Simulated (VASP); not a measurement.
B3AsN2:

```
CELL_PARAMETERS angstrom
-1.42104 1.42104 6.06699
1.42104 -1.42104 6.06699
1.42104 1.42104 -6.06699
ATOMIC_POSITIONS crystal
N 0.18007 0.18007 0.00000
N 0.81993 0.81993 0.00000
B 0.75000 0.25000 0.50000
B 0.39029 0.89029 0.50000
B 0.10971 0.60971 0.50000
As 0.50000 0.50000 0.00000
```

Base run:

```yaml
Program: VASP 6.6.1
Functional: PBE
Potentials_or_basis: VASP PAW PBE potentials, release 64 (N, B, As)
Cutoff: 600 eV
k_mesh: 12 × 12 × 12
Occupations: fermi-dirac, width 0.02 eV
Spin: no spin polarisation
```

Its results: band gap on the k mesh 0.87 eV (least direct gap 1.08 eV); pressure 3.8 GPa; largest force 0.387 eV/Å.

Q: The run is repeated on the same cell with these changes: functional from PBE to r2SCAN; cutoff from 600 eV to 660 eV; occupations from fermi-dirac, width 0.02 eV to gaussian, width 0.01 eV. What comes out?

A: Band gap on the k mesh 1.19 eV (least direct gap 1.42 eV); pressure 1.0 GPa; largest force 0.083 eV/Å.

Caveats: the cell stands under pressure (at least some runs); the PAW data sets were made with another functional, which shifts forces and pressure a little (at least some runs).

A k mesh can miss the band edges.

Wall time of the runs with 6 atoms in the input: PBE single point, 16 min; r2SCAN single point, 58 min. They ran on one MPI rank of Intel Xeon 8259CL. Launch command: `mpirun -np 1 vasp_std > vasp.out`. The times give a sense of scale, and aren't a controlled comparison. The hosts were shared with other jobs.
